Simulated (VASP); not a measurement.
The system is InSe.

```
In Se
1.0
     4.04733    0.00000    0.00000
    -2.02366    3.50509    0.00000
     0.00000    0.00000   18.05206
In Se
4 4
Cartesian
  0.0000 2.3367 1.3971
  0.0000 2.3367 16.6550
  0.0000 0.0000 7.6289
  0.0000 0.0000 10.4231
  0.0000 2.3367 6.3721
  0.0000 2.3367 11.6800
  2.0237 1.1684 2.6537
  2.0237 1.1684 15.3984
```

```yaml
Program: VASP 6.6.1
Task: relaxation of cell and atoms
Functional: revPBE
Dispersion: D3(BJ)
Potentials_or_basis: VASP PAW PBE potentials, release 64 (In_d, Se)
Cutoff: 600 eV
k_mesh: 8 × 8 × 2
Occupations: fermi-dirac, width 0.05 eV
Spin: no spin polarisation
```

At the start: pressure -0.2 GPa; volume 32.01 Å³/atom.

**Question.** Where does the relaxation end?

**Answer.** Over 21 steps the energy falls by 32.6 meV/atom and the volume is 28.74 Å³/atom (-10.2 %); space group P-6m2 (No. 187, to 0.1 Å) before and after.

The path:
```csv
step,energy change (eV),largest force (eV/Å),pressure (GPa),volume (Å³)
1,0.0000,0.3413,-0.24,256.09
2,-0.0237,0.2368,-0.32,254.35
3,-0.0317,0.3523,-0.40,252.54
4,-0.0470,0.3391,-0.22,250.29
5,-0.0760,0.2986,0.38,243.63
6,-0.0493,0.2120,1.83,230.64
7,-0.0800,0.2737,0.77,239.91
8,-0.0994,0.2393,0.53,239.55
9,-0.1374,0.1564,-0.11,238.48
10,-0.1285,0.3203,-1.20,236.33
11,-0.1473,0.1446,-0.57,237.57
12,-0.1720,0.1300,-0.51,235.97
13,-0.2279,0.1052,-0.21,231.11
14,-0.2101,0.1568,0.88,221.19
15,-0.2472,0.0928,0.12,227.69
16,-0.2482,0.0958,0.21,226.74
17,-0.2544,0.0979,0.04,227.93
18,-0.2573,0.1459,-0.20,229.65
19,-0.2606,0.0605,0.04,229.59
20,-0.2606,0.0532,0.07,229.58
21,-0.2609,0.0091,-0.01,229.94
```

Final structure:
```yaml
crystal:
  lattice:
    - [4.02142, 0.00000, 0.00000]
    - [-2.01071, 3.48265, 0.00000]
    - [0.00000, 0.00000, 16.41804]
  atoms:
    - { symbol: In, position: [0.33333, 0.66667, 0.08484] }
    - { symbol: In, position: [0.33333, 0.66667, 0.91516] }
    - { symbol: In, position: [0.00000, 0.00000, 0.41516] }
    - { symbol: In, position: [0.00000, 0.00000, 0.58484] }
    - { symbol: Se, position: [0.33333, 0.66667, 0.33637] }
    - { symbol: Se, position: [0.33333, 0.66667, 0.66363] }
    - { symbol: Se, position: [0.66667, 0.33333, 0.16382] }
    - { symbol: Se, position: [0.66667, 0.33333, 0.83618] }
```

Caveat: the PAW data sets were made with another functional, which shifts forces and pressure a little.

Timing: the revPBE+D3(BJ) cell relaxation behind this (8 atoms in its input) needed 65 min (wall time) on one MPI rank of Intel Xeon Platinum 8488C (Sapphire Rapids). The command was `mpirun -np 1 vasp_std > vasp.out`. The host was shared with other jobs.
